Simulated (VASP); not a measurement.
Set up this calculation in VASP 6.6.1, as the native input.

| Quantity | Value |
| --- | --- |
| Task | single point |
| Functional | PBE |
| Potentials or basis | VASP PAW PBE potentials, release 64 (Ag, Cl) |
| Cutoff | 500 eV |
| k mesh | 8 × 8 × 8 |
| Occupations | fermi-dirac, width 0.02 eV |
| Spin | no spin polarisation |
| Dipole correction | no |
| Further INCAR settings | ALGO = Normal; EDIFF = 1e-06; NBANDS = 16 |

The structure of AgCl lies in POSCAR:

```
AgCl
1.0
    0.0000000000      2.8563445000      2.7731500000
    2.8563445000      0.0000000000      2.7731500000
    2.8563445000      2.8563445000      0.0000000000
Ag Cl
1 1
Direct
    0.5000000000      0.5000000000      0.5000000000
    0.0000000000      0.0000000000      0.0000000000
```

This cell differs from its parent crystal: equal xx and yy strain of +3 %.

These files were run (other wordings do the same):

INCAR

```
ALGO     = Normal         # electronic algorithm
EDIFF    = 1E-6           # SCF threshold, eV
ENCUT    = 500            # plane-wave cutoff, eV
GGA      = PE             # functional
GGA_COMPAT= F            
ISIF     = 2              # what is computed and relaxed
ISMEAR   = -1             # smearing method
LASPH    = T              # aspherical terms in the spheres
LCHARG   = T              # write CHGCAR
LELF     = T              # ELF
LREAL    = F              # projectors in reciprocal space
LVHAR    = T            
LWAVE    = F              # write WAVECAR
NBANDS   = 16             # bands
NELM     = 120            # most SCF steps
PREC     = Accurate       # precision mode
SIGMA    = 0.02           # smearing width, eV
```

KPOINTS

```
k-points
0
Gamma
  8 8 8
```

Potentials or basis: VASP PAW PBE potentials, release 64 (Ag, Cl).

Run with:

```console
$ cat potpaw_PBE.64/Ag/POTCAR potpaw_PBE.64/Cl/POTCAR > POTCAR
$ mpirun -np 1 vasp_std > vasp.out
```

It gave:

```json
{"Pressure": "-1.0 GPa", "Band gap on the k mesh": "0.85 eV (least direct gap 2.99 eV)"}
```

Caveat: the cell differs from its parent crystal (equal xx and yy strain of +3 %).

Run time: 33 s on 1 thread of Intel(R) Xeon(R) Platinum 8259CL CPU @ 2.50GHz (Skylake/Cascade Lake), with other jobs on the host, peak memory 0.19 GiB.
